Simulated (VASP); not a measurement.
The system is Al3Zn8Ga13O32.

```
Zn Ga O Al
1.0
     8.29267    0.00000    0.00000
     0.00000    8.29267    0.00000
     0.00000    0.00000    8.29267
Zn Ga O Al
8 13 32 3
Cartesian
  7.2373 3.1325 3.1337
  3.1030 7.2663 3.1058
  3.0751 3.1017 7.2288
  1.0465 1.0345 1.0769
  7.2761 7.2466 7.2486
  5.1759 5.1940 1.0657
  5.1481 1.0051 5.1828
  1.0189 5.2152 5.1746
  4.1493 0.0356 0.0143
  6.1653 2.0641 0.0041
  6.2100 0.0027 2.1058
  2.1022 6.2402 8.2574
  2.0885 2.0951 4.1282
  2.0510 4.1106 2.0752
  4.1363 2.0778 2.0831
  6.2177 6.2237 4.1497
  2.0877 8.2725 6.1698
  6.2279 4.1466 6.2074
  8.2896 6.2262 2.0909
  8.2859 2.0835 6.1839
  4.1612 6.2324 6.2379
  4.2604 0.0630 1.9992
  6.1258 1.9495 1.9932
  4.2518 1.9647 0.0908
  6.1007 0.0960 0.0995
  0.0856 4.2348 2.0222
  1.9790 6.1051 1.9878
  0.0895 6.1313 0.1009
  1.9413 4.2457 0.1020
  0.1104 0.1003 6.1121
  1.9792 1.9788 6.1240
  0.1078 1.9641 4.2383
  1.9844 0.0667 4.2230
  2.1897 2.1299 2.1271
  4.0592 4.0210 2.1779
  4.0129 2.1847 4.0555
  2.1643 4.0395 4.0213
  4.2458 4.2472 6.1257
  6.1264 6.1412 6.1022
  4.2528 6.0898 4.2509
  6.1076 4.2495 4.2691
  6.3227 6.3525 2.1816
  8.1823 8.1850 2.2219
  8.1817 6.2986 4.0280
  6.3352 8.2203 4.0199
  6.3307 2.1718 6.3104
  8.1890 4.0822 6.3218
  8.2021 2.1574 8.2014
  6.3287 4.0446 8.2036
  2.2077 6.3088 6.3031
  4.0786 8.1743 6.3147
  4.0505 6.3036 8.2272
  2.1537 8.1753 8.1787
  0.0271 4.1259 8.2734
  8.2636 0.0057 4.1537
  4.1559 4.1403 4.1907
```

- Program: VASP 6.6.1
- Task: relaxation of volume and atoms at fixed shape
- Functional: PBEsol
- Potentials or basis: VASP PAW PBE potentials, release 64 (Zn, Ga_d, O, Al)
- Cutoff: 700 eV
- k mesh: 1 × 1 × 1, shifted
- Occupations: fermi-dirac, width 0.05 eV
- Spin: no spin polarisation

At the start: pressure 1.4 GPa; volume 10.18 Å³/atom.

**Question.** Where does the relaxation end?

**Answer.** Over 12 steps the energy falls by 15.4 meV/atom and the volume is 10.22 Å³/atom (+0.4 %); space group C2 (No. 5, to 0.1 Å) before, R-3m (No. 166, to 0.1 Å).

Step by step:
| step | energy change (eV) | largest force (eV/Å) | pressure (GPa) | volume (Å³) |
| --- | --- | --- | --- | --- |
| 1 | 0.0000 | 1.3390 | 1.40 | 570.27 |
| 2 | -0.6796 | 0.5996 | -1.85 | 577.67 |
| 3 | -0.6886 | 0.5693 | -1.56 | 576.89 |
| 4 | -0.8159 | 0.2578 | 0.83 | 570.08 |
| 5 | -0.8180 | 0.2264 | 0.55 | 570.84 |
| 6 | -0.8461 | 0.1273 | -0.12 | 572.56 |
| 7 | -0.8463 | 0.1427 | -0.19 | 572.71 |
| 8 | -0.8552 | 0.0717 | 0.00 | 572.20 |
| 9 | -0.8558 | 0.0863 | 0.08 | 572.01 |
| 10 | -0.8591 | 0.0433 | 0.02 | 572.22 |
| 11 | -0.8593 | 0.0425 | -0.01 | 572.27 |
| 12 | -0.8604 | 0.0291 | 0.00 | 572.27 |

Final structure:
```
CELL_PARAMETERS angstrom
8.30233 0.00000 0.00000
0.00000 8.30233 0.00000
0.00000 0.00000 8.30233
ATOMIC_POSITIONS crystal
Zn 0.87503 0.37559 0.37585
Zn 0.37381 0.87303 0.37638
Zn 0.37354 0.37576 0.87378
Zn 0.12331 0.12572 0.12575
Zn 0.87678 0.87398 0.87419
Zn 0.62612 0.62315 0.12682
Zn 0.62616 0.12631 0.62397
Zn 0.12437 0.62412 0.62462
Ga 0.49975 0.99975 0.00042
Ga 0.75130 0.25128 0.00099
Ga 0.75141 0.00074 0.25155
Ga 0.24828 0.74794 0.99909
Ga 0.24938 0.24960 0.49964
Ga 0.24966 0.49939 0.25016
Ga 0.50085 0.25124 0.25168
Ga 0.74992 0.74983 0.50048
Ga 0.24871 0.99856 0.74825
Ga 0.75034 0.49997 0.75021
Ga 0.99990 0.74925 0.25049
Ga 0.00009 0.24994 0.74987
Ga 0.49929 0.74820 0.74929
O 0.51152 0.01133 0.24072
O 0.73894 0.23897 0.23914
O 0.51141 0.24014 0.01182
O 0.74036 0.01143 0.01178
O 0.00946 0.50923 0.23328
O 0.23795 0.73745 0.23785
O 0.00887 0.73145 0.00996
O 0.23168 0.50842 0.00983
O 0.00905 0.00952 0.73186
O 0.23811 0.23732 0.73770
O 0.00930 0.23273 0.50964
O 0.23174 0.00924 0.50872
O 0.26192 0.26146 0.26173
O 0.49007 0.49071 0.26860
O 0.48999 0.26782 0.49118
O 0.26659 0.48985 0.49038
O 0.50975 0.50867 0.73241
O 0.73803 0.73794 0.73863
O 0.50954 0.73164 0.50968
O 0.73282 0.50963 0.51014
O 0.76188 0.76186 0.26238
O 0.99093 0.98987 0.26802
O 0.99017 0.76673 0.49052
O 0.76789 0.99012 0.49112
O 0.76205 0.26194 0.76233
O 0.99043 0.49008 0.76718
O 0.99094 0.26785 0.99021
O 0.76798 0.49080 0.99059
O 0.26103 0.76043 0.76103
O 0.48852 0.98811 0.75990
O 0.48839 0.75927 0.98904
O 0.25939 0.98791 0.98832
Al 0.99987 0.49971 0.00025
Al 0.99982 0.99971 0.49991
Al 0.49963 0.49973 0.50066
```

Caveat: the PAW data sets were made with another functional, which shifts forces and pressure a little.

Run time: the PBEsol cell relaxation behind this (56 atoms in its input) took 1.9 h (wall time) on one MPI rank of Intel Xeon Platinum 8259CL (Skylake/Cascade Lake). Command: `mpirun -np 1 vasp_std > vasp.out`. The host was shared with other jobs.
